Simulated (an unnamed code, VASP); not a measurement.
One calculation of Li2Se, two programs

```xyz
3
Lattice="0.0000 2.9760 2.9760 2.9760 0.0000 2.9760 2.9760 2.9760 0.0000" Properties=species:S:1:pos:R:3 pbc="T T T"
Li    4.4641    4.4641    4.4641
Li    1.4880    1.4880    1.4880
Se    0.0000    0.0000    0.0000
```

Alike in both runs: task relaxation of cell and atoms; functional PBE; k mesh 8 × 8 × 8; occupations gaussian, width 0.02 eV; no spin polarisation.

```csv
,VASP,unnamed code
version,VASP 6.6.1,unnamed code
potentials or method,"VASP PAW PBE potentials, release 64 (Li_sv, Se)","scalar-relativistic, plane waves, PAW"
plane-wave cutoff (eV),750,420
valence electrons in the cell,12,22
```

VASP gave:

```
gap on the k mesh at the Fermi level, each at its own relaxed structure (eV)  : 2.97
relaxed volume (Å³/atom)                                                      : 18.02
relaxed length of the cell vector where the two differ most in proportion (Å) : 4.244
```

Question: Estimate the unnamed code's values.

Answer: gap on the k mesh at the Fermi level, each at its own relaxed structure (eV): 2.98; relaxed volume (Å³/atom): 18.06; relaxed length of the cell vector where the two differ most in proportion (Å): 4.247.

VASP's potentials hold 12 valence electrons a cell and the unnamed code's 22, so a difference there can come from the potentials and not from the codes.

Cost of the runs:

- unnamed code: 1.8 s of wall time on 4 threads of an Arm Neoverse V2, started by `dft run input.yaml --threads 4 --pin off --max-ram 6144MiB --backend cpu --events-out ev --progress --plain --runs-dir out`.

Each run was timed once on a host shared with other jobs, which can slow it. The unnamed code's time covers its whole relaxation, of 4 steps. The unnamed code was a development build. These times show the scale of the cost.
